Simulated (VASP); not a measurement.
Input of a VASP 6.6.1 run:

File POSCAR:

```
Pb
1.0
    4.8892607167      0.0000000000      0.0000000000
   -2.4446303584      4.2342239864      0.0000000000
    0.0000000000      0.0000000000      8.0092349456
Pb
4
Direct
    0.3333333333      0.6666666667      0.0621305997
    0.6666666667      0.3333333333      0.5621305997
    0.3333333333      0.6666666667      0.4378694003
    0.6666666667      0.3333333333      0.9378694003
```

The input INCAR.step1:

```
  ALGO = Normal
  EDIFF = 1E-5
  ENCUT = 550
  GGA = PE
  GGA_COMPAT = F
  ISMEAR = 0
  LASPH = T
  LCHARG = F
  LREAL = F
  LWAVE = T
  NBANDS = 36
  NELM = 120
  PREC = Accurate
  SIGMA = 0.1
```

INCAR.step2

```
  ALGO = Normal
  EDIFF = 1E-6
  ENCUT = 550
  GGA_COMPAT = F
  ISIF = 2
  ISMEAR = 0
  ISTART = 1
  LASPH = T
  LCHARG = F
  LMIXTAU = T
  LREAL = F
  LWAVE = F
  METAGGA = R2SCAN
  NBANDS = 36
  NELM = 120
  PREC = Accurate
  SIGMA = 0.1
```

File KPOINTS:

```
k-points
0
Gamma
  6 6 4
```

Potentials or basis: VASP PAW PBE potentials, release 64 (Pb_d).

The run is started by

```console
$ cat potpaw_PBE.64/Pb_d/POTCAR > POTCAR
$ cp INCAR.step1 INCAR
$ mpirun -np 1 vasp_std > vasp.out
$ cp INCAR.step2 INCAR
$ mpirun -np 1 vasp_std > vasp.out
```

Problem. What does it give for the pressure?

Solution. 0.4 GPa.

Problem. Predict the largest force.

Solution. 0.003 eV/Å.

Forces on the atoms (eV/Å):
```
Pb   0.000  0.000  0.003
Pb   0.000  0.000  0.003
Pb   0.000  0.000 -0.003
Pb   0.000  0.000 -0.003
```

Caveat: the PAW data sets were made with another functional, which shifts forces and pressure a little.

Time and hardware: the r2SCAN single point behind this (4 atoms in its input) needed 10 min of wall time on one MPI rank of virtual AMD Turin. The host was shared, so the time is rough.
